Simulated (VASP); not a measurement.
Input of a VASP 6.6.1 run:

File INCAR:

```
SYSTEM = Hf3TlS4
  PREC = Accurate
  ENCUT = 500
  EDIFF = 1E-6
  ISMEAR = 0
  SIGMA = 0.2
  LREAL = .FALSE.
  LASPH = .TRUE.
  NELM = 120
  ALGO = Normal
  ISIF = 2
  LWAVE = .FALSE.
  LCHARG = .TRUE.
  GGA = PE
  LELF = .TRUE.
  LVHAR = .TRUE.
  NBANDS = 44
  GGA_COMPAT = .FALSE.
```

File KPOINTS:

```
Automatic mesh
0
G
  3 3 3
  0 0 0
```

File POSCAR:

```
Hf3TlS4
1.0
   -3.2876229720      3.2876229720      3.2876229720
    3.2876229720     -3.2876229720      3.2876229720
    3.2876229720      3.2876229720     -3.2876229720
Hf Tl S
3 1 4
Direct
    0.0000000000      0.5000000000      0.5000000000
    0.5000000000      0.5000000000      0.0000000000
    0.5000000000      0.0000000000      0.5000000000
    0.0000000000      0.0000000000      0.0000000000
    0.4995085162      0.0000000000      0.0000000000
    0.5004914838      0.5004914838      0.5004914838
    0.0000000000      0.0000000000      0.4995085162
    0.0000000000      0.4995085162      0.0000000000
```

Potentials or basis: VASP PAW PBE potentials, release 64 (Hf_pv, Tl_d, S).

Launch:

```sh
$ cat potpaw_PBE.64/Hf_pv/POTCAR potpaw_PBE.64/Tl_d/POTCAR potpaw_PBE.64/S/POTCAR > POTCAR
$ mpirun -np 1 vasp_std > vasp.out
```

(1) What does it give for the largest force?

(2) Estimate the band gap on the k mesh.

Answers

(1) 0.021 eV/Å.

(2) zero (an odd number of electrons rules out a gap without spin polarisation).

Caveat: the k points lie up to 0.45 Å⁻¹ apart, too coarse for converged energies and pressures of a metal; spin-orbit coupling is left out, which moves the levels of the heavy elements; an odd number of electrons without spin polarisation forces a metal; a magnetic or distorted state may lie lower.

Timing: the PBE single point behind this (8 atoms in its input) needed 40 s (wall time) on one MPI rank of Intel Xeon 8481C. The host was shared with other jobs, which can slow a run.
